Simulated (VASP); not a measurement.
# NdMo in VASP: further runs

The runs below take NdMo through single point, with PBE.

Program: VASP 6.6.1. These are calculated values, not measurements. Logs are shortened: lines on timing, memory, paths and dates and some standing lists are left out, and cuts for length are marked.

## 1. The cell of the first run

The typed cell holds 2 atoms: a = 3.141 Å, b = 3.141 Å, c = 5.298 Å, α = 90.00°, β = 90.00°, γ = 120.00°.

The cell was generated, and may not be a known phase.

## 2. Single point, PBE

File INCAR:

```
SYSTEM = NdMo
  ALGO = Normal
  EDIFF = 1E-6
  ENCUT = 500
  GGA = PE
  GGA_COMPAT = .False.
  ISIF = 2
  ISMEAR = 0
  LASPH = .True.
  LCHARG = .False.
  LMAXMIX = 6
  LREAL = .False.
  LWAVE = .False.
  NBANDS = 20
  NELM = 200
  PREC = Accurate
  SIGMA = 0.2
```

File KPOINTS:

```
k-points
0
Gamma
  6 6 5
  0 0 0
```

File POSCAR:

```
NdMo
1.0
    3.1405351995      0.0000000024      0.0000000000
   -1.5702676018      2.7197832631      0.0000000000
    0.0000000000      0.0000000000      5.2978510552
Nd Mo
1 1
Direct
    0.3333333333      0.6666666667      0.2267366217
    0.0000000000      0.0000000000      0.7267061383
```

Potentials or basis: VASP PAW PBE potentials, release 64 (Nd_3, Mo_sv), 4f in core.

Run with:

```bash
> cat potpaw_PBE.64/Nd_3/POTCAR potpaw_PBE.64/Mo_sv/POTCAR > POTCAR
> mpirun -np 1 vasp_std > vasp.out
```

OUTCAR:

```text
SYSTEM = NdMo
   EDIFF = 1E-6
   ENCUT = 500
   GGA = PE
   ISIF = 2
   ISMEAR = 0
   LASPH = .True.
   LREAL = .False.
   NELM = 200
   PREC = Accurate

 ion  position               nearest neighbor table
   1  0.333  0.667  0.227-   2 3.21   2 3.21   2 3.21   2 3.21   2 3.21   2 3.21
   2  0.000  0.000  0.727-   1 3.21   1 3.21   1 3.21   1 3.21   1 3.21   1 3.21

  LATTYP: Found a hexagonal cell.
 ALAT       =     3.1405351995
 C/A-ratio  =     1.6869261825

  Lattice vectors:

 A1 = (   3.1405351995,   0.0000000024,   0.0000000000)
 A2 = (  -1.5702676018,   2.7197832631,   0.0000000000)
 A3 = (   0.0000000000,   0.0000000000,   5.2978510552)

Analysis of symmetry for initial positions (statically):
=====================================================================
 Subroutine PRICEL returns:
 Original cell was already a primitive cell.

 Routine SETGRP: Setting up the symmetry group for a
 hexagonal supercell.

 Subroutine GETGRP returns: Found  6 space group operations
 (whereof  6 operations were pure point group operations)
 out of a pool of 24 trial point group operations.

The static configuration has the point symmetry C_3v.

Analysis of symmetry for dynamics (positions and initial velocities):
=====================================================================
 Subroutine PRICEL returns:
 Original cell was already a primitive cell.

 Routine SETGRP: Setting up the symmetry group for a
 hexagonal supercell.

 Subroutine GETGRP returns: Found  6 space group operations
 (whereof  6 operations were pure point group operations)
 out of a pool of 24 trial point group operations.

The dynamic configuration has the point symmetry C_3v.

 Subroutine INISYM returns: Found  6 space group operations
 (whereof  6 operations are pure point group operations),
 and found     1 'primitive' translations

----------------------------------------------------------------------------------------

                                     Primitive cell

  volume of cell :      45.2520

  direct lattice vectors                    reciprocal lattice vectors
     3.140535199  0.000000002  0.000000000     0.318417065  0.183838178  0.000000000
    -1.570267602  2.719783263  0.000000000    -0.000000000  0.367676356  0.000000000
     0.000000000  0.000000000  5.297851055     0.000000000  0.000000000  0.188755778

  length of vectors
     3.140535199  3.140535200  5.297851055     0.367676356  0.367676356  0.188755778

  position of ions in fractional coordinates (direct lattice)
     0.333333333  0.666666667  0.226736622
     0.000000000  0.000000000  0.726706138

  ion indices of the primitive-cell ions
   primitive index   ion index
                 1           1
                 2           2

----------------------------------------------------------------------------------------

 KPOINTS: k-points

Automatic generation of k-mesh.
 Grid dimensions read from file:
 generate k-points for:    6    6    5

 Generating k-lattice:

  Cartesian coordinates                     Fractional coordinates (reciprocal lattice)
     0.053069511  0.030639696  0.000000000     0.166666667  0.000000000  0.000000000
    -0.000000000  0.061279393  0.000000000     0.000000000  0.166666667  0.000000000
     0.000000000  0.000000000  0.037751156     0.000000000  0.000000000  0.200000000

  Length of vectors
     0.061279393  0.061279393  0.037751156

  Shift w.r.t. Gamma in fractional coordinates (k-lattice)
     0.000000000  0.000000000  0.000000000

 Subroutine IBZKPT returns following result:
 ===========================================

 Found     27 irreducible k-points:

 Following reciprocal coordinates:
            Coordinates               Weight
  0.000000  0.000000  0.000000      1.000000
  0.166667  0.000000  0.000000      6.000000
  0.333333  0.000000  0.000000      6.000000
  0.500000  0.000000  0.000000      3.000000
  0.166667  0.166667  0.000000      6.000000
  0.333333  0.166667  0.000000     12.000000
[... 16 lines left out ...]
  0.500000  0.000000  0.400000      6.000000
  0.166667  0.166667  0.400000     12.000000
 [... further k-points ...]
   k-points           NKPTS =     27   k-points in BZ     NKDIM =     27   number of bands    NBANDS=     20
   number of dos      NEDOS =    301   number of ions     NIONS =      2
   total plane-waves  NPLWV =  23040
   dimension x,y,z NGX =    24 NGY =   24 NGZ =   40
   dimension x,y,z NGXF=    48 NGYF=   48 NGZF=   80
   ions per type =               1   1
   NGX,Y,Z   is equivalent  to a cutoff of  12.70, 12.70, 12.55 a.u.
   NGXF,Y,Z  is equivalent  to a cutoff of  25.41, 25.41, 25.10 a.u.
 SYSTEM =  NdMo
   PREC   = accura    normal or accurate (medium, high low for compatibility)
   ISTART =      0    job   : 0-new  1-cont  2-samecut
   ICHARG =      2    charge: 1-file 2-atom 10-const
   ISPIN  =      1    spin polarized calculation?
   LNONCOLLINEAR =      F non collinear calculations
   LSORBIT =      F    spin-orbit coupling
   LASPH  =      T    aspherical Exc in radial PAW
   ENCUT  =  500.0 eV  36.75 Ry    6.06 a.u.   5.73  5.73  9.66*2*pi/ulx,y,z
   NELM   =    200;   NELMIN=  2; NELMDL= -5     # of ELM steps
   EDIFF  = 0.1E-05   stopping-criterion for ELM
   LREAL  =      F    real-space projection
   EDIFFG = 0.1E-04   stopping-criterion for IOM
   NSW    =      0    number of steps for IOM
   IBRION =     -1    ionic relax: 0-MD 1-quasi-New 2-CG
   NFREE  =      0    steps in history (QN), initial steepest desc. (CG)
   ISIF   =      2    stress and relaxation
   ISYM   =      2    0-nonsym 1-usesym 2-fastsym
   POTIM  = 0.5000    time-step for ionic-motion
   TEBEG  =    0.0;   TEEND  =   0.0 temperature during run
   PSTRESS=    0.0 pullay stress
   NELECT =      25.0000    total number of electrons
   NUPDOWN=      -1.0000    fix difference up-down
   EMIN   =  10.00;   EMAX   =-10.00  energy-range for DOS
   EFERMI =   0.00;   METHOD = LEGACY
   ISMEAR =     0;   SIGMA  =   0.20  broadening in eV -4-tet -1-fermi 0-gaus
   EFERMI_NEDOS =   21; number of points for ismear=-14 and -15
   IALGO  =     38    algorithm
   IMIX   =      4    mixing-type and parameters
     AMIX     =   0.40;   BMIX     =  1.00
     AMIX_MAG =   1.60;   BMIX_MAG =  1.00
  volume/ion in A,a.u.               =      22.63       152.69
  Fermi-wavevector in a.u.,A,eV,Ry     =   1.343308  2.538484 24.551391  1.804476
  Thomas-Fermi vector in A             =   2.471392
   LORBIT       =      0    0 simple, 1 ext, 2 COOP (PROOUT), +10 PAW based schemes
   GGA     = PE    functional components
   LHFCALC =     F    Hartree Fock is set to
   AEXX    =    0.0000 exact exchange contribution
   IVDW    =     0    specifies the selected vdW correction
   LEPSILON=     F    determine dielectric tensor
   LRPA    =     F    only Hartree local field effects (RPA)
 non-spin polarized calculation
 Gauss-broadening in eV      SIGMA  =   0.20
  energy-cutoff  :      500.00
  volume of cell :       45.25
 maximum number of plane-waves:      1178
 NGX is ok and might be reduce to    24

 number of electron      25.0000003 magnetization

 Free energy of the ion-electron system (eV)
  ---------------------------------------------------
  ext. energy  EPLUGINS =         0.00000000
  ---------------------------------------------------
  free energy    TOTEN  =       -13.70467102 eV

  energy without entropy =      -13.65163050  energy(sigma->0) =      -13.67815076

 E-fermi :   6.8404     XC(G=0): -11.5156

 val. band max:        6.8067938302   @ k =   0.1667   0.1667   0.0000
 cond. band min:       6.8503510146   @ k =   0.5000   0.0000   0.0000
 fundamental gap:      0.0435571844
 Fermi energy:         6.8404249894

 k-point     1 :       0.0000    0.0000    0.0000
  band No.  band energies     occupation
      1     -53.9349      2.00000
      2     -30.7494      2.00000
      3     -28.0322      2.00000
      4     -27.7835      2.00000
      5     -27.7835      2.00000
      6     -11.8833      2.00000
[... 12 lines left out ...]
     19      13.2733      0.00000
     20      13.2733      0.00000

 k-point     2 :       0.1667    0.0000    0.0000
  band No.  band energies     occupation
      1     -53.9250      2.00000
      2     -30.6348      2.00000
      3     -28.0183      2.00000
      4     -27.8722      2.00000
      5     -27.8050      2.00000
      6     -11.7646      2.00000
[... 12 lines left out ...]
     19      13.1972      0.00000
     20      14.4406      0.00000

 k-point     3 :       0.3333    0.0000    0.0000
  band No.  band energies     occupation
      1     -53.9052      2.00000
      2     -30.3953      2.00000
      3     -28.0460      2.00000
      4     -27.9904      2.00000
      5     -27.8479      2.00000
      6     -12.7147      2.00000
[... 12 lines left out ...]
     19      13.2466      0.00000
     20      16.0973      0.00000

 k-point     4 :       0.5000    0.0000    0.0000
  band No.  band energies     occupation
      1     -53.8952      2.00000
      2     -30.2699      2.00000
      3     -28.1311      2.00000
      4     -27.9764      2.00000
      5     -27.8692      2.00000
      6     -13.3363      2.00000
[... 12 lines left out ...]
     19      15.7139      0.00000
     20      16.1598      0.00000

 k-point     5 :       0.1667    0.1667    0.0000
  band No.  band energies     occupation
      1     -53.9101      2.00000
      2     -30.4567      2.00000
      3     -27.9974      2.00000
      4     -27.9865      2.00000
      5     -27.8542      2.00000
      6     -12.2467      2.00000
[... 12 lines left out ...]
     19      12.8939      0.00000
     20      16.4886      0.00000
[... 353 lines left out ...]
      6     -12.6993      2.00000
[... 12 lines left out ...]
     19      12.2674      0.00000
     20      13.4909      0.00000

 k-point    22 :       0.0000    0.3333    0.4000
  band No.  band energies     occupation
      1     -53.9051      2.00000
      2     -30.3987      2.00000
      3     -28.0508      2.00000
      4     -27.9812      2.00000
      5     -27.8478      2.00000
      6     -12.6993      2.00000
[... 12 lines left out ...]
     19      12.2679      0.00000
     20      13.4909      0.00000

 k-point    23 :       0.5000    0.0000    0.4000
  band No.  band energies     occupation
      1     -53.8952      2.00000
      2     -30.2678      2.00000
      3     -28.1376      2.00000
      4     -27.9745      2.00000
      5     -27.8691      2.00000
      6     -13.3180      2.00000
[... 12 lines left out ...]
     19      14.1103      0.00000
     20      15.5466      0.00000

 k-point    24 :       0.1667    0.1667    0.4000
  band No.  band energies     occupation
      1     -53.9101      2.00000
      2     -30.4626      2.00000
      3     -27.9909      2.00000
      4     -27.9841      2.00000
      5     -27.8544      2.00000
      6     -12.2340      2.00000
[... 12 lines left out ...]
     19      12.5006      0.00000
     20      13.3139      0.00000

 [... further k-points ...]

------------------------ aborting loop because EDIFF is reached ----------------------------------------

  FORCE on cell =-STRESS in cart. coord.  units (eV):
  Direction    XX          YY          ZZ          XY          YZ          ZX
  --------------------------------------------------------------------------------------
  -------------------------------------------------------------------------------------
  Total        0.0446402      0.0446402      0.1125261      0.0000000      0.0000000     -0.0000000
  in kB        1.5805170      1.5805170      3.9840623      0.0000000      0.0000000     -0.0000000
  external PRESSURE =       2.3816987 kB  Pullay stress =       0.0000000 kB

 VOLUME and BASIS-vectors are now :
 -----------------------------------------------------------------------------
  energy-cutoff  :      500.00
  volume of cell :       45.25
      direct lattice vectors                 reciprocal lattice vectors
     3.140535199  0.000000002  0.000000000     0.318417065  0.183838178  0.000000000
    -1.570267602  2.719783263  0.000000000    -0.000000000  0.367676356  0.000000000
     0.000000000  0.000000000  5.297851055     0.000000000  0.000000000  0.188755778

 POSITION                                       TOTAL-FORCE (eV/Angst)
 -----------------------------------------------------------------------------------
     -0.00000      1.81319      1.20122         0.000000      0.000000     -0.000790
      0.00000      0.00000      3.84998        -0.000000      0.000000      0.000790
 -----------------------------------------------------------------------------------
    total drift:                                0.000000     -0.000000     -0.000216

  FREE ENERGIE OF THE ION-ELECTRON SYSTEM (eV)
  ---------------------------------------------------
  free  energy   TOTEN  =       -13.7046710159 eV

  energy  without entropy=      -13.6516304993  energy(sigma->0) =      -13.67815076
```

Run time: 13 s. Hardware: 1 thread of Intel Xeon Platinum 8488C (Sapphire Rapids), shared host; peak memory 0.17 GiB.

Results:

- Free energy: -13.7047 eV
- Pressure: 0.2 GPa
- Band gap on the k mesh: zero (an odd number of electrons rules out a gap without spin polarisation)

Stress tensor (GPa, compression positive):
```
0.16 0.00 0.00
0.00 0.16 0.00
0.00 0.00 0.40
```

Caveat: the k points lie up to 0.39 Å⁻¹ apart, too coarse for converged energies and pressures of a metal; spin-orbit coupling is left out, which moves the levels of the heavy elements; the 4f electrons are frozen in the core, so they carry no moment and show no levels. Spin polarisation is off, so any magnetic state and its effect on volume and gap are missing.

(Part 1 of 2 ends here.)

The gap in the log of VASP goes by the Fermi energy; the results here count the filled bands.